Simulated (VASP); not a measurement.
## LaTe2Au: single point with PBE

The system is LaTe2Au.

```xyz
8
Lattice="4.5760 0.0000 0.0000 0.0000 4.5760 0.0000 0.0000 0.0000 9.8350" Properties=species:S:1:pos:R:3 pbc="T T T"
Te    1.1440    1.1440    8.0450
Te    3.4320    3.4320    1.7900
Te    3.4320    1.1440    4.9175
Te    1.1440    3.4320    4.9175
La    3.4320    3.4320    7.4962
La    1.1440    1.1440    2.3388
Au    3.4320    1.1440    0.0000
Au    1.1440    3.4320    0.0000
```

```yaml
Program: VASP 6.6.1
Task: single point
Functional: PBE
Potentials_or_basis: VASP PAW PBE potentials, release 64 (Te, La, Au)
Cutoff: 400 eV
k_mesh: 7 × 7 × 4
Occupations: gaussian, width 0.1845 eV
Spin: no spin polarisation
Dipole_correction: no
k_mesh_for_the_DOS: 11 × 11 × 6
Occupations_for_the_DOS: tetrahedron
Further_INCAR_settings: ALGO = Normal; EDIFF = 1e-06
```

* Valence electrons inside the program's atomic spheres: Te 3.40, 3.36 (each value once); La 8.54; Au 9.74

Levels at points of the mesh, in eV from the Fermi level:
```
           k point  band 30  band 31  band 32  band 33  band 34  band 35  band 36  band 37  band 38  band 39
(0.00, 0.00, 0.00)    -1.57    -1.57    -1.48    -1.17     0.16     0.30     0.55     0.55     1.14     1.14
(0.00, 0.00, 0.50)    -2.01    -1.41    -1.41    -1.05    -0.57     0.60     0.60     0.84     0.84     0.90
```

It took 13 min on 1 thread of Intel Xeon 8259CL, on a shared host, peak memory 0.57 GiB.

Caveat: spin-orbit coupling is left out, which moves the levels of the heavy elements.
